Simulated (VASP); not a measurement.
# MoS2 in VASP: single point with PBEsol+D3(BJ)

Aim: the single point of MoS2 with PBEsol+D3(BJ).

Everything below comes from runs of VASP 6.6.1. Logs are shortened: lines on timing, memory, paths and dates and some standing lists are left out, and cuts for length are marked.

### Step 1. The cell of the first run

The cell holds a slab with vacuum, 3 atoms: a = 3.117 Å, b = 3.117 Å, c = 25.920 Å, α = 90.00°, β = 90.00°, γ = 120.00°.

### Step 2. Single point, PBEsol+D3(BJ)

File INCAR:

```
ALGO = Normal ; DIPOL = 0.5 0.5 0.361
EDIFF = 1E-6 ; ENCUT = 400
GGA = PS ; GGA_COMPAT = F
IDIPOL = 3 ; ISIF = 2
ISMEAR = 0 ; IVDW = 12
LASPH = T ; LCHARG = F
LDIPOL = T ; LREAL = F
LWAVE = F ; NBANDS = 20
NELM = 120 ; NELMDL = -8
PREC = Accurate ; SIGMA = 0.04
```

File KPOINTS:

```
k-points
0
Gamma
  12 12 1
```

File POSCAR:

```
MoS2
1.0
    3.1168845611      0.0000000000      0.0000000000
   -1.5584422806      2.6993012105      0.0000000000
    0.0000000000      0.0000000000     25.9200000000
S Mo
2 1
Direct
    0.6666666667      0.3333333333      0.3010178660
    0.6666666667      0.3333333333      0.4214667056
    0.3333333333      0.6666666667      0.3613634468
```

Potentials or basis: VASP PAW PBE potentials, release 64 (S, Mo_sv).

On the command line:

```
$ cat potpaw_PBE.64/S/POTCAR potpaw_PBE.64/Mo_sv/POTCAR > POTCAR
$ mpirun -np 1 vasp_std > vasp.out
```

OUTCAR:

```text
EDIFF = 1E-6
   ENCUT = 400
   GGA = PS
   ISIF = 2
   ISMEAR = 0
   IVDW = 12
   LASPH = T
   LREAL = F
   NELM = 120
   NELMDL = -8
   PREC = Accurate
 IVDW          = 12

 ion  position               nearest neighbor table
   1  0.667  0.333  0.301-   3 2.38   3 2.38   3 2.38
   2  0.667  0.333  0.421-   3 2.38   3 2.38   3 2.38
   3  0.333  0.667  0.361-   2 2.38   2 2.38   2 2.38   1 2.38   1 2.38   1 2.38

  LATTYP: Found a hexagonal cell.
 ALAT       =     3.1168845611
 C/A-ratio  =     8.3159961468

  Lattice vectors:

 A1 = (   3.1168845611,   0.0000000000,   0.0000000000)
 A2 = (  -1.5584422806,   2.6993012105,   0.0000000000)
 A3 = (   0.0000000000,   0.0000000000,  25.9200000000)

Analysis of symmetry for initial positions (statically):
=====================================================================
 Subroutine PRICEL returns:
 Original cell was already a primitive cell.

 Routine SETGRP: Setting up the symmetry group for a
 hexagonal supercell.

 Subroutine GETGRP returns: Found  6 space group operations
 (whereof  6 operations were pure point group operations)
 out of a pool of 24 trial point group operations.

The static configuration has the point symmetry C_3v.

Analysis of symmetry for dynamics (positions and initial velocities):
=====================================================================
 Subroutine PRICEL returns:
 Original cell was already a primitive cell.

 Routine SETGRP: Setting up the symmetry group for a
 hexagonal supercell.

 Subroutine GETGRP returns: Found  6 space group operations
 (whereof  6 operations were pure point group operations)
 out of a pool of 24 trial point group operations.

The dynamic configuration has the point symmetry C_3v.

 Subroutine INISYM returns: Found  6 space group operations
 (whereof  6 operations are pure point group operations),
 and found     1 'primitive' translations

----------------------------------------------------------------------------------------

                                     Primitive cell

  volume of cell :     218.0756

  direct lattice vectors                    reciprocal lattice vectors
     3.116884561  0.000000000  0.000000000     0.320833185  0.185233126  0.000000000
    -1.558442281  2.699301210  0.000000000     0.000000000  0.370466251  0.000000000
     0.000000000  0.000000000 25.920000000     0.000000000  0.000000000  0.038580247

[... 82 lines left out ...]
   NSW    =      0    number of steps for IOM
   IBRION =     -1    ionic relax: 0-MD 1-quasi-New 2-CG
   NFREE  =      0    steps in history (QN), initial steepest desc. (CG)
   ISIF   =      2    stress and relaxation
   ISYM   =      2    0-nonsym 1-usesym 2-fastsym
   POTIM  = 0.5000    time-step for ionic-motion
   TEBEG  =    0.0;   TEEND  =   0.0 temperature during run
   PSTRESS=    0.0 pullay stress
   NELECT =      26.0000    total number of electrons
   NUPDOWN=      -1.0000    fix difference up-down
   EMIN   =  10.00;   EMAX   =-10.00  energy-range for DOS
   EFERMI =   0.00;   METHOD = LEGACY
   ISMEAR =     0;   SIGMA  =   0.04  broadening in eV -4-tet -1-fermi 0-gaus
   EFERMI_NEDOS =   21; number of points for ismear=-14 and -15
   IALGO  =     38    algorithm
   IMIX   =      4    mixing-type and parameters
     AMIX     =   0.40;   BMIX     =  1.00
     AMIX_MAG =   1.60;   BMIX_MAG =  1.00
  volume/ion in A,a.u.               =      72.69       490.55
  Fermi-wavevector in a.u.,A,eV,Ry     =   0.805744  1.522635  8.833214  0.649223
  Thomas-Fermi vector in A             =   1.914046
   LORBIT       =      0    0 simple, 1 ext, 2 COOP (PROOUT), +10 PAW based schemes
   GGA     = PS    functional components
   LHFCALC =     F    Hartree Fock is set to
   AEXX    =    0.0000 exact exchange contribution
   IVDW    =    12    specifies the selected vdW correction
   LEPSILON=     F    determine dielectric tensor
   LRPA    =     F    only Hartree local field effects (RPA)
 non-spin polarized calculation
 Gauss-broadening in eV      SIGMA  =   0.04
  energy-cutoff  :      400.00
  volume of cell :      218.08
 maximum number of plane-waves:      3993
   NGX = 11   NGY = 11   NGZ = 85

 dipolmoment           0.000000      0.000000     -0.000004 electrons x Angstroem

 number of electron      26.0000003 magnetization

 dipolmoment           0.000000      0.000000      0.000244 electrons x Angstroem

 Free energy of the ion-electron system (eV)
  ---------------------------------------------------
  ext. energy  EPLUGINS =         0.00000000
  ---------------------------------------------------
  free energy    TOTEN  =       -23.41651019 eV

  energy without entropy =      -23.41651019  energy(sigma->0) =      -23.41651019

 E-fermi :  -2.4667     XC(G=0):  -3.0227

 val. band max:       -2.8063162808   @ k =   0.3333   0.3333   0.0000
 cond. band min:      -0.9109929703   @ k =   0.3333   0.3333   0.0000
 fundamental gap:      1.8953233106
 Fermi energy:        -2.4667043495

 k-point     1 :       0.0000    0.0000    0.0000
  band No.  band energies     occupation
      1     -63.4801      2.00000
      2     -37.7149      2.00000
      3     -37.4188      2.00000
      4     -37.4188      2.00000
      5     -17.1184      2.00000
      6     -15.7496      2.00000
[... 426 lines left out ...]
     19       4.8249      0.00000
     20       6.8828      0.00000

------------------------ aborting loop because EDIFF is reached ----------------------------------------

 vacuum level on the upper side and lower side of the slab       (xc-potential included)        -0.007        -0.012

 Edisp (eV)   -0.75020

 E8    (eV) :    -0.4920

  FORCE on cell =-STRESS in cart. coord.  units (eV):
  Direction    XX          YY          ZZ          XY          YZ          ZX
  --------------------------------------------------------------------------------------
  -------------------------------------------------------------------------------------
  Total      -0.02426    -0.02426     0.07982     0.00000     0.00000     0.00000
  in kB      -0.17825    -0.17825     0.58642     0.00000     0.00000     0.00000
  external pressure =        0.08 kB  Pullay stress =        0.00 kB

 VOLUME and BASIS-vectors are now :
 -----------------------------------------------------------------------------
  energy-cutoff  :      400.00
  volume of cell :      218.08
      direct lattice vectors                 reciprocal lattice vectors
     3.116884561  0.000000000  0.000000000     0.320833185  0.185233126  0.000000000
    -1.558442281  2.699301210  0.000000000     0.000000000  0.370466251  0.000000000
     0.000000000  0.000000000 25.920000000     0.000000000  0.000000000  0.038580247

 POSITION                                       TOTAL-FORCE (eV/Angst)
 -----------------------------------------------------------------------------------
      1.55844      0.89977      7.80238         0.000000      0.000000     -0.011704
      1.55844      0.89977     10.92442         0.000000      0.000000      0.113405
     -0.00000      1.79953      9.36654        -0.000000      0.000000     -0.101700
 -----------------------------------------------------------------------------------
    total drift:                                0.000001     -0.000001      0.000042

  FREE ENERGIE OF THE ION-ELECTRON SYSTEM (eV)
  ---------------------------------------------------
  free  energy   TOTEN  =       -24.1667087471 eV

  energy  without entropy=      -24.1667087471  energy(sigma->0) =      -24.16670875

 vacuum level on the upper side and lower side of the slab         3.098         3.093
```

Wall time 2 min (1 thread of Intel Xeon 8481C, shared host); peak memory 0.28 GiB.

Results:

* Free energy: -24.1667 eV
* Largest force: 0.113 eV/Å
* Band gap on the k mesh: 1.90 eV
* Dispersion energy per atom: -0.250 eV

Forces in eV/Å, atoms in the order of the input:
```
S    0.000  0.000 -0.012
S    0.000  0.000  0.113
Mo   0.000  0.000 -0.102
```

Caveat: the PAW data sets were made with another functional, which shifts forces and pressure a little.
